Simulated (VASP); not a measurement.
Set up this calculation in VASP 6.6.1, as the native input.

```
Task                   : single point
Functional             : PBE
Potentials or basis    : VASP PAW PBE potentials, release 64 (Cs_sv, Sm)
Cutoff                 : 690 eV
k mesh                 : 4 × 4 × 4
Occupations            : gaussian, width 0.1 eV
Spin                   : no spin polarisation
Dipole correction      : no
Second try             : not_converged
Further INCAR settings : ALGO = All; EDIFF = 1e-06; NBANDS = 36
```

The structure of CsSm3 lies in POSCAR:

```
CsSm3
1.0
    5.4275790300      0.0000000000      0.0000000000
    0.0000000000      5.4275790300      0.0000000000
    0.0000000000      0.0000000000      5.4275790300
Cs Sm
1 3
Direct
    0.5000000000      0.5000000000      0.5000000000
    0.5000000000      0.0000000000      0.0000000000
    0.0000000000      0.5000000000      0.0000000000
    0.0000000000      0.0000000000      0.5000000000
```

The cell was generated, and may not be a known phase.

The input as run:

INCAR

```
SYSTEM = CsSm3
PREC = Accurate ; ENCUT = 690
EDIFF = 1E-6 ; ISMEAR = 0
SIGMA = 0.1 ; LREAL = .FALSE.
LASPH = .TRUE. ; NELM = 300
ALGO = All ; ISIF = 2
LWAVE = .FALSE. ; LCHARG = .FALSE.
GGA = PE ; NBANDS = 36
GGA_COMPAT = .FALSE. ; LMAXMIX = 6
ISEARCH = 1 ; KPAR = 4
```

KPOINTS

```
regular mesh
0
G
  4 4 4
  0 0 0
```

Potentials or basis: VASP PAW PBE potentials, release 64 (Cs_sv, Sm).

Run with:

```sh
$ cat potpaw_PBE.64/Cs_sv/POTCAR potpaw_PBE.64/Sm/POTCAR > POTCAR
$ mpirun -np 4 vasp_std > vasp.out
```

Results of the run:

The pressure is -0.4 GPa and the band gap on the k mesh is zero (an odd number of electrons rules out a gap without spin polarisation).

Caveat: spin-orbit coupling is left out, which moves the levels of the heavy elements; semilocal functionals describe open f shells poorly, which spoils levels, moments and volumes.

It took 8.8 min on 4 MPI ranks on Intel(R) Xeon(R) Platinum 8375C CPU @ 2.90GHz (Ice Lake), with other jobs on the host, peak memory 0.44 GiB a rank.
